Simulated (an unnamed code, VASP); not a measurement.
# One calculation of ScGa3, two programs

```
Sc Ga
1.0
     3.99908    0.00000    0.00000
     0.00000    3.99908    0.00000
     0.00000    0.00000    3.99908
Sc Ga
1 3
Direct
  0.00000 0.00000 0.00000
  0.00000 0.50000 0.50000
  0.50000 0.00000 0.50000
  0.50000 0.50000 0.00000
```

Alike in both runs: functional LDA; k mesh 10 × 10 × 10; occupations fermi-dirac, width 0.15 eV; no spin polarisation.

The unnamed code relaxed the structure, and its values are those at the end. VASP's run is a single point on that final structure, the one shown.

|  | VASP | unnamed code |
| --- | --- | --- |
| version | VASP 6.6.1 | unnamed code |
| potentials or method | VASP PAW LDA potentials, release 64 (Sc_sv, Ga_d) | scalar-relativistic, plane waves, PAW |
| plane-wave cutoff (eV) | 520 | 420 |
| valence electrons in the cell | 50 | 50 |

|  | VASP | unnamed code | unnamed code less VASP |
| --- | --- | --- | --- |
| gap on the k mesh at the Fermi level (eV) | none | none | - |
| pressure (GPa) | 0.4 | 0.0 | -0.37 |

LDA's correlation is that of Perdew and Zunger in VASP and of Perdew and Wang (1992) in the unnamed code. A gap of «none» marks a metal or a gap that the smearing closes.

How long it took:

- unnamed code: 24 s of wall time on 1 thread of an Arm Neoverse V2, started by `dft run input.yaml --threads 1 --pin off --max-ram 3072MiB --backend cpu --events-out ev --progress --plain --runs-dir out`.

Each run was timed once on a host shared with other jobs, which can slow it. The unnamed code's time covers its whole relaxation, of 4 steps. The unnamed code was a development build. These times show the scale of the cost.
